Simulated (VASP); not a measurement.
Here is a VASP 6.6.1 calculation.

The input POSCAR:

```
RuSe
1.0
    3.1876923100      0.0000000000      0.0000000000
    0.0000000000      3.1876923100      0.0000000000
    0.0000000000      0.0000000000      3.1876923100
Ru Se
1 1
Direct
    0.0000000000      0.0000000000      0.0000000000
    0.5000000000      0.5000000000      0.5000000000
```

The input INCAR.step1:

```
SYSTEM = RuSe
PREC = Accurate
ENCUT = 550
ISMEAR = 0
SIGMA = 0.05
LREAL = .False.
LASPH = .True.
NELM = 200
ISPIN = 2
MAGMOM = 2 -0.05
LMAXMIX = 4
LDAU = .True.
LDAUTYPE = 2
LDAUL = 2 -1
LDAUU = 2 0
LDAUJ = 0 0
NBANDS = 21
GGA = PE
ALGO = Normal
EDIFF = 1E-5
LWAVE = .True.
LCHARG = .False.
GGA_COMPAT = .False.
```

File INCAR.step2:

```
SYSTEM = RuSe
PREC = Accurate
ENCUT = 550
EDIFF = 1E-6
ISMEAR = 0
SIGMA = 0.05
LREAL = .False.
LASPH = .True.
NELM = 200
ALGO = Normal
ISIF = 2
LWAVE = .False.
LCHARG = .False.
ISPIN = 2
MAGMOM = 2 -0.05
LORBIT = 11
LMAXMIX = 4
LDAU = .True.
LDAUTYPE = 2
LDAUL = 2 -1
LDAUU = 2 0
LDAUJ = 0 0
LDAUPRINT = 1
METAGGA = R2SCAN
LMIXTAU = .True.
NBANDS = 21
ISTART = 1
GGA_COMPAT = .False.
```

File KPOINTS:

```
regular mesh
0
Gamma
  6 6 6
  0 0 0
```

Potentials or basis: VASP PAW PBE potentials, release 64 (Ru_pv, Se).

Launch:

```bash
$ cat potpaw_PBE.64/Ru_pv/POTCAR potpaw_PBE.64/Se/POTCAR > POTCAR
$ cp INCAR.step1 INCAR
$ mpirun -np 1 vasp_std > vasp.out
$ cp INCAR.step2 INCAR
$ mpirun -np 1 vasp_std > vasp.out
```

Task: Predict the pressure.

Result: -7.5 GPa.

Task: What does it give for the site moments?

Result: Ru +1.51; Se -0.02 μB.

Task: Predict the net moment.

Result: 1.45 μB per cell.

Eigenvalues of the final occupation matrices:
```
    site  spin  trace               eigenvalues
site 1 d     1   3.83  0.71 0.71 0.71 0.85 0.85
site 1 d     2   2.31  0.45 0.45 0.47 0.47 0.47
```

Caveat: the cell stands under tension; the PAW data sets were made with another functional, which shifts forces and pressure a little.

Timing: the r2SCAN+U single point behind this (2 atoms in its input) took 68 s on one MPI rank of Intel Xeon 8481C. The host was shared with other jobs.
